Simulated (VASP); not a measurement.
A run of VASP 6.6.1 is set up as follows.

The input INCAR:

```
SYSTEM = SrFe2RhF4
PREC     = Accurate       ! precision mode
ENCUT    = 520            ! plane-wave cutoff, eV
EDIFF    = 1E-6           ! SCF threshold, eV
ISMEAR   = 1              ! smearing method
SIGMA    = 0.0115         ! smearing width, eV
LREAL    = .False.        ! projectors in reciprocal space
LASPH    = .True.         ! aspherical terms in the spheres
NELM     = 150            ! most SCF steps
ALGO     = Fast           ! electronic algorithm
ISIF     = 2              ! what is computed and relaxed
LWAVE    = .False.        ! write WAVECAR
LCHARG   = .False.        ! write CHGCAR
ISPIN    = 2              ! spin polarisation
MAGMOM   = 3.5 -3.4 0 0 0 0 0 0.7 ! initial moments
LORBIT   = 11             ! projections on sites
LMAXMIX  = 4              ! l up to which the mixer works
LDAU     = .True.         ! DFT+U
LDAUTYPE = 2            
LDAUL    = 2 -1 -1 -1     ! shell
LDAUU    = 2.05 0 0 0     ! U, eV
LDAUJ    = 0 0 0 0      
LDAUPRINT= 1            
GGA      = PS             ! functional
NBANDS   = 48             ! bands
```

File KPOINTS:

```
Automatic mesh
0
Gamma
  4 5 2
  0.5 0 0.5
```

POSCAR

```
SrFe2RhF4
1.0
    4.1539440000     -0.0568940000     -0.0295350000
   -0.0474260000      3.4160510000      0.0556050000
   -0.0603870000      0.1363860000      8.5247310000
Fe F Sr Rh
2 4 1 1
Direct
    0.5306910000      0.6630880000      0.5322740000
    0.0183430000      0.1636240000      0.2367850000
    0.8210590000      0.6757270000      0.1153350000
    0.3266460000      0.1613970000      0.0529340000
    0.2208510000      0.6624230000      0.3545920000
    0.7319300000      0.1741270000      0.4130440000
    0.8600830000      0.7604510000      0.8951370000
    0.3669480000      0.2520370000      0.6991830000
```

Potentials or basis: VASP PAW PBE potentials, release 64 (Fe, F, Sr_sv, Rh_pv).

Launch:

```bash
$ cat potpaw_PBE.64/Fe/POTCAR potpaw_PBE.64/F/POTCAR potpaw_PBE.64/Sr_sv/POTCAR potpaw_PBE.64/Rh_pv/POTCAR > POTCAR
$ mpirun -np 1 vasp_std > vasp.out
```

(1) What does it give for the pressure?

(2) Estimate the net moment.

(3) What does it give for the largest force?

(4) Estimate the band gap on the k mesh.

Results:

(1) 7.5 GPa.

(2) 1.00 μB per cell.

(3) 6.913 eV/Å.

(4) 0.21 eV (least direct gap 0.31 eV).

Caveat: the PAW data sets were made with another functional, which shifts forces and pressure a little.

Time and hardware: the PBEsol+U single point behind this (8 atoms in its input) took 3.6 min on one MPI rank of Intel Xeon 6975P-C (Granite Rapids). The host was shared, so the time is rough.
